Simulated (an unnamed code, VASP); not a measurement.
**Y2LuN3 in VASP and in the unnamed code**

```xyz
6
Lattice="3.4364 0.0000 0.0000 -1.7182 2.9760 0.0000 0.0000 0.0000 8.4092" Properties=species:S:1:pos:R:3 pbc="T T T"
Y     0.0000    1.9840    5.6258
Y     1.7182    0.9920    2.7834
Lu    0.0000    0.0000    0.0000
N     0.0000    1.9840    1.3589
N     1.7182    0.9920    7.0504
N     0.0000    0.0000    4.2046
```

Change from the starting cell: species swapped into the Mg2ZnO3 type (P-3m1, No. 164).

Alike in both runs: task relaxation of cell and atoms; functional PBE; k mesh 12 × 12 × 4; occupations gaussian, width 0.01 eV; no spin polarisation.

```csv
,VASP,unnamed code
version,VASP 6.6.1,unnamed code
potentials or method,"VASP PAW PBE potentials, release 64 (Y_sv, Lu, N)","scalar-relativistic, plane waves, PAW"
plane-wave cutoff (eV),600,420
valence electrons in the cell,62,62
```

The unnamed code gave:

| Property | Result |
| --- | --- |
| gap on the k mesh at the Fermi level, each at its own relaxed structure (eV) | 0.11 |
| relaxed volume (Å³/atom) | 14.34 |
| relaxed length of the cell vector where the two differ most in proportion (Å) | 8.416 |

What did VASP give for the same quantities?

gap on the k mesh at the Fermi level, each at its own relaxed structure (eV): 0.11; relaxed volume (Å³/atom): 14.34; relaxed length of the cell vector where the two differ most in proportion (Å): 8.418.

Neither program's run includes spin-orbit coupling.

Time and hardware:

|  | VASP | unnamed code |
| --- | --- | --- |
| wall time | not given | 124 s |
| run on | 1 core | 1 thread |
| processor | Intel Xeon 6975P-C (Granite Rapids) | Intel Xeon at 2.5 GHz (Skylake/Cascade Lake) |
| launch command | `mpirun -np 1 vasp_std > vasp.out` | `dft run input.yaml --threads 1 --pin off --max-ram 2560MiB --backend cpu --events-out ev --progress --plain --runs-dir out` |

Each time is that of a single run on a host shared with other jobs, which can slow it. The unnamed code's time covers its whole relaxation, of 4 steps. The unnamed code was a development build. These times show the scale of the cost.
